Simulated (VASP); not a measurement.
Ga2S3, 20 atoms in the cell. The cell holds a disordered packing, 20 atoms: a = 7.514 Å, b = 8.195 Å, c = 8.330 Å, α = 91.52°, β = 92.20°, γ = 87.77°. 

- Program: VASP 6.6.1
- Task: single point
- Functional: PBE
- Potentials or basis: VASP PAW PBE potentials, release 64 (Ga_d, S)
- Cutoff: 400 eV
- k mesh: 1 × 1 × 1
- Occupations: fermi-dirac, width 0.1362 eV
- Spin: no spin polarisation
- Dipole correction: no
- Further INCAR settings: ALGO = Normal; EDIFF = 1e-06; NBANDS = 104; ISYM = 0

Potentials or basis: VASP PAW PBE potentials, release 64 (Ga_d, S).

Command:

```sh
$ cat potpaw_PBE.64/Ga_d/POTCAR potpaw_PBE.64/S/POTCAR > POTCAR
$ mpirun -np 1 vasp_gam > vasp.out
```

Hardware: 1 thread of Intel Xeon 8481C (shared host).

Problem. How long does it take, and how much memory?

Solution. Run time: 86 s on 1 thread of Intel Xeon 8481C (shared host), peak memory 0.35 GiB. Counts: scf iterations 18, k points 1.
